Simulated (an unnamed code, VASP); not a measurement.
SrLuBi: VASP beside the unnamed code

The input INCAR:

```
SYSTEM = SrLuBi
ALGO = Normal
EDIFF = 1E-6
ENCUT = 600
GGA = PE
GGA_COMPAT = .FALSE.
ISIF = 2
ISMEAR = -1
KPAR = 4
LASPH = .TRUE.
LCHARG = .FALSE.
LREAL = .FALSE.
LWAVE = .FALSE.
NBANDS = 85
NELM = 120
PREC = Accurate
SIGMA = 0.05
```

KPOINTS

```
k-points
0
G
  4 4 6
  0 0 0
```

Contents of POSCAR:

```
SrLuBi
1.0
    4.1993890000      7.2735500000      0.0000000000
   -4.1993890000      7.2735500000      0.0000000000
    0.0000000000      0.0000000000      4.9770890000
Sr Bi Lu
3 3 3
Direct
    0.4195000000      0.5805000000      0.0000000000
    0.5805000000      0.0000000000      0.0000000000
    0.0000000000      0.4195000000      0.0000000000
    0.0000000000      0.0000000000      0.0000000000
    0.6667000000      0.6666000000      0.5000000000
    0.3333000000      0.3334000000      0.5000000000
    0.2410000000      0.0000000000      0.5000000000
    0.0000000000      0.7590000000      0.5000000000
    0.7590000000      0.2410000000      0.5000000000
```

Input for the unnamed code:

```yaml
crystal:
  lattice:
    - [4.199389, 7.27355, 0.0]
    - [-4.199389, 7.27355, 0.0]
    - [0.0, 0.0, 4.977089]
  atoms:
    - { symbol: Sr, position: [0.4195, 0.5805, 0.0] }
    - { symbol: Sr, position: [0.5805, 0.0, 0.0] }
    - { symbol: Sr, position: [0.0, 0.4195, 0.0] }
    - { symbol: Bi, position: [0.0, 0.0, 0.0] }
    - { symbol: Lu, position: [0.241, 0.0, 0.5] }
    - { symbol: Lu, position: [0.0, 0.759, 0.5] }
    - { symbol: Lu, position: [0.759, 0.241, 0.5] }
    - { symbol: Bi, position: [0.6667, 0.6666, 0.5] }
    - { symbol: Bi, position: [0.3333, 0.3334, 0.5] }
  symmetry: { tolerance: 0.0003 }
kpoints:
  mp_grid: { grid: [4, 4, 6], shift: [0, 0, 0] }
magnetization:
  spin_polarized: false
scf:
  occupations: { method: fermi_dirac, width: 0.05 }
  lower_state_search: "off"
hamiltonian:
  pseudopotentials: { kind: paw }
  xc: pbe
basis:
  ecutwfc: 420
output:
  forces: true
  stress: true
  eigenvalues: true
  write_density: true
  write_potential: true
  elf: true
  volumetric_format: npy
```

Alike in both runs: task single point; functional PBE; k mesh 4 × 4 × 6; occupations fermi-dirac, width 0.05 eV; no spin polarisation.

|  | VASP | unnamed code |
| --- | --- | --- |
| version | VASP 6.6.1 | unnamed code |
| potentials or method | VASP PAW PBE potentials, release 64 (Sr_sv, Bi_d, Lu) | PAW plane waves |
| plane-wave cutoff (eV) | 600 | 420 |
| valence electrons in the cell | 150 | 150 |

|  | VASP | unnamed code | unnamed code less VASP |
| --- | --- | --- | --- |
| gap on the k mesh at the Fermi level (eV) | none | none | - |
| pressure (GPa) | 0.4 | 0.3 | -0.09 |
| rms of the force components (eV/Å) | 0.066 | 0.067 | +0.0005 |

A gap of «none» marks a metal or a gap that the smearing closes. The unnamed code's warnings: structure snapped to symmetry.

Spin-orbit coupling is off throughout.

Cost of the runs:

- unnamed code: 37 s of wall time on 1 thread of an Intel Xeon Gold 6455B (Sapphire Rapids), started by `dft run input.yaml --threads 1 --pin off --max-ram 2560MiB --backend cpu --events-out ev --progress --plain --runs-dir out`.

Each run was timed once on a shared host, so it is rough. A run may also have computed things that aren't shown. The unnamed code was a development build.
